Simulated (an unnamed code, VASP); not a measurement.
## SiO2: VASP beside the unnamed code

```
Si O
1.0
     0.00000    4.71626    7.36278
     2.35958    0.00000    7.36278
     2.35958    4.71626    0.00000
Si O
4 8
Direct
  0.93677 0.93677 0.56323
  0.68677 0.68677 0.31323
  0.31323 0.31323 0.68677
  0.56323 0.56323 0.93677
  0.06344 0.43656 0.06344
  0.43656 0.06344 0.43656
  0.81344 0.18656 0.81344
  0.18656 0.81344 0.18656
  0.12500 0.62500 0.62500
  0.62500 0.62500 0.62500
  0.62500 0.62500 0.12500
  0.62500 0.12500 0.62500
```

Alike in both runs: functional LDA; k mesh 6 × 6 × 6; no spin polarisation.

|  | VASP | unnamed code |
| --- | --- | --- |
| version | VASP 6.6.1 | unnamed code |
| potentials or method | VASP PAW LDA potentials, release 64 (Si, O) | unnamed-code PAW |
| plane-wave cutoff (eV) | 520 | 420 |
| occupations | gaussian, width 0.01 eV | fixed |
| valence electrons in the cell | 64 | 64 |
| task | single point | band structure |

|  | VASP | unnamed code | unnamed code less VASP |
| --- | --- | --- | --- |
| gap on the k mesh at the Fermi level (eV) | 5.53 | 5.53 | -0.003 |
| least direct gap on the mesh (eV) | 5.53 | 5.53 | -0.003 |
| pressure (GPa) | -1.1 | -1.7 | -0.58 |
| traceless stress, the component that is largest in VASP (GPa) | -0.13 | -0.24 | -0.109 |
| rms of the force components (eV/Å) | 0.018 | 0.034 | +0.0165 |

LDA's correlation is that of Perdew and Zunger in VASP and of Perdew and Wang (1992) in the unnamed code. Atom by atom the forces differ by 0.016 eV/Å (rms over components).

Cost of the runs:

- unnamed code: 6.2 s of wall time on 1 NVIDIA H100 GPU, with 2 threads of an AMD EPYC 7R13 (Zen 3).

Each time is that of a single run on a host shared with other jobs, which can slow it. A run may also have computed things that aren't shown. The unnamed code was a development build.
